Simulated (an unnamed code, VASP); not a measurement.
## Ge: VASP beside the unnamed code

The input INCAR:

```
PREC     = Accurate       # precision mode
ENCUT    = 520            # plane-wave cutoff, eV
EDIFF    = 1E-6           # SCF threshold, eV
ISMEAR   = 0              # smearing method
SIGMA    = 0.15           # smearing width, eV
LREAL    = False          # projectors in reciprocal space
LASPH    = True           # aspherical terms in the spheres
NELM     = 60             # most SCF steps
ALGO     = Normal         # electronic algorithm
ISIF     = 2              # what is computed and relaxed
LWAVE    = False          # write WAVECAR
LCHARG   = False          # write CHGCAR
GGA      = PS             # functional
NBANDS   = 21             # bands
```

File KPOINTS:

```
Automatic mesh
0
Gamma
  14 14 14
```

Contents of POSCAR:

```
Ge
1.0
    0.0000000000      2.7580507500      2.9702085000
    2.7580507500      0.0000000000      2.9702085000
    2.7580507500      2.7580507500      0.0000000000
Ge
2
Direct
    0.5000000000      0.5000000000      0.5000000000
    0.7500000000      0.7500000000      0.7500000000
```

Input for the unnamed code:

```yaml
crystal:
  lattice:
    - [0.0, 2.75805075, 2.9702085]
    - [2.75805075, 0.0, 2.9702085]
    - [2.75805075, 2.75805075, 0.0]
  atoms:
    - { symbol: Ge, position: [0.5, 0.5, 0.5] }
    - { symbol: Ge, position: [0.75, 0.75, 0.75] }
basis:
  ecutwfc: 420
kpoints:
  mp_grid: { grid: [14, 14, 14] }
hamiltonian:
  xc: pbesol
scf:
  occupations: { method: gaussian, width: 0.15 }
output:
  forces: true
  stress: true
  eigenvalues: true
```

Change from the starting cell: strain -0.025 along x and y, +0.050 along z, atoms carried along.

Alike in both runs: task single point; functional PBEsol; k mesh 14 × 14 × 14; occupations gaussian, width 0.15 eV; no spin polarisation.

|  | VASP | unnamed code |
| --- | --- | --- |
| version | VASP 6.6.1 | unnamed code |
| potentials or method | VASP PAW PBE potentials, release 64 (Ge_d) | scalar-relativistic, plane waves, PAW |
| plane-wave cutoff (eV) | 520 | 420 |
| valence electrons in the cell | 28 | 28 |

|  | VASP | unnamed code | unnamed code less VASP |
| --- | --- | --- | --- |
| gap on the k mesh at the Fermi level (eV) | none | none | - |
| pressure (GPa) | 0.4 | 0.8 | +0.41 |
| traceless stress, the component that is largest in VASP (GPa) | -3.92 | -3.91 | +0.014 |

VASP's potentials were made for PBE, not for PBEsol. A gap of «none» marks a metal or a gap that the smearing closes. With one functional, cell and mesh, what is left measures potentials, basis and numerics.

Run times:

- unnamed code: 11 s of wall time on 1 thread of an Intel Xeon at 2.7 GHz, started by `dft run input.yaml --threads 1 --pin off --max-ram 2560MiB --backend cpu --events-out ev --progress --plain --runs-dir out`.

Each time is that of a single run on a host shared with other jobs, which can slow it. A run may also have computed things that aren't shown. The unnamed code was a development build. These times show the scale of the cost.
